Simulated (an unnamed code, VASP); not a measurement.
**NbC: VASP beside the unnamed code**

File POSCAR:

```
NbC
1.0
    0.0000000000      2.2540454612      2.2540454612
    2.2540454612      0.0000000000      2.2540454612
    2.2540454612      2.2540454612      0.0000000000
Nb C
1 1
Direct
    0.0740000000      0.3740000000      0.1700000000
    0.5740000000      0.8740000000      0.6700000000
```

The input INCAR.step1:

```
  ALGO = Normal
  EDIFF = 1E-5
  ENCUT = 660
  GGA = PE
  GGA_COMPAT = F
  ISMEAR = 0
  LASPH = T
  LCHARG = F
  LDAU = T
  LDAUJ = 0 0
  LDAUL = 2 -1
  LDAUTYPE = 2
  LDAUU = 2.1 0
  LMAXMIX = 4
  LREAL = F
  LWAVE = T
  NBANDS = 16
  NELM = 200
  PREC = Accurate
  SIGMA = 0.1
```

Contents of INCAR.step2:

```
  ALGO = Normal
  EDIFF = 1E-6
  ENCUT = 660
  GGA_COMPAT = F
  ISIF = 2
  ISMEAR = 0
  ISTART = 1
  LASPH = T
  LCHARG = F
  LDAU = T
  LDAUJ = 0 0
  LDAUL = 2 -1
  LDAUPRINT = 1
  LDAUTYPE = 2
  LDAUU = 2.1 0
  LMAXMIX = 4
  LMIXTAU = T
  LREAL = F
  LWAVE = F
  METAGGA = R2SCAN
  NBANDS = 16
  NELM = 200
  PREC = Accurate
  SIGMA = 0.1
```

The input KPOINTS:

```
k-points
0
Gamma
  4 4 4
```

Input for the unnamed code:

```yaml
crystal:
  lattice:
    - [0.0, 2.2540454612, 2.2540454612]
    - [2.2540454612, 0.0, 2.2540454612]
    - [2.2540454612, 2.2540454612, 0.0]
  atoms:
    - { symbol: Nb, position: [0.074, 0.374, 0.17] }
    - { symbol: C, position: [0.574, 0.874, 0.67] }
basis:
  ecutwfc: 500
kpoints:
  mp_grid: { grid: [4, 4, 4] }
hamiltonian:
  xc: r2scan
  hubbard: { sites: [{ species: Nb, l: d, u_eff: 2.1 }] }
scf:
  occupations: { method: gaussian, width: 0.1 }
output:
  forces: true
  stress: true
  eigenvalues: true
```

Alike in both runs: task single point; functional r2SCAN; k mesh 4 × 4 × 4; occupations gaussian, width 0.1 eV; no spin polarisation; Hubbard terms Nb d U = 2.1 eV.

```csv
,VASP,unnamed code
version,VASP 6.6.1,unnamed code
potentials or method,"VASP PAW PBE potentials, release 64 (Nb_sv, C)","scalar-relativistic, plane waves, PAW"
plane-wave cutoff (eV),660,500
valence electrons in the cell,17,17
```

|  | VASP | unnamed code | unnamed code less VASP |
| --- | --- | --- | --- |
| gap on the k mesh at the Fermi level (eV) | none | none | - |
| pressure (GPa) | -0.1 | -3.0 | -2.89 |

VASP's potentials were made for PBE, not for r2SCAN. The programs project onto different local orbitals, so the same U acts differently, and such runs can settle in different states. A gap of «none» marks a metal or a gap that the smearing closes. The unnamed code's warnings: filled band counts differ across k points.

The k mesh is coarse, so the values compare programs but aren't converged.

Run times:

|  | VASP | unnamed code |
| --- | --- | --- |
| wall time | not given | 6.6 s |
| run on | 1 core | 1 thread |
| processor | Intel Xeon 8259CL | not recorded |
| launch command | `mpirun -np 1 vasp_std > vasp.out` | `dft run input.yaml --threads 1 --pin off --max-ram 1331MiB --backend cpu --events-out ev --progress --plain --runs-dir out` |

Each time is that of a single run on a host shared with other jobs, which can slow it. A run may also have computed things that aren't shown. The unnamed code was a development build. These times show the scale of the cost.
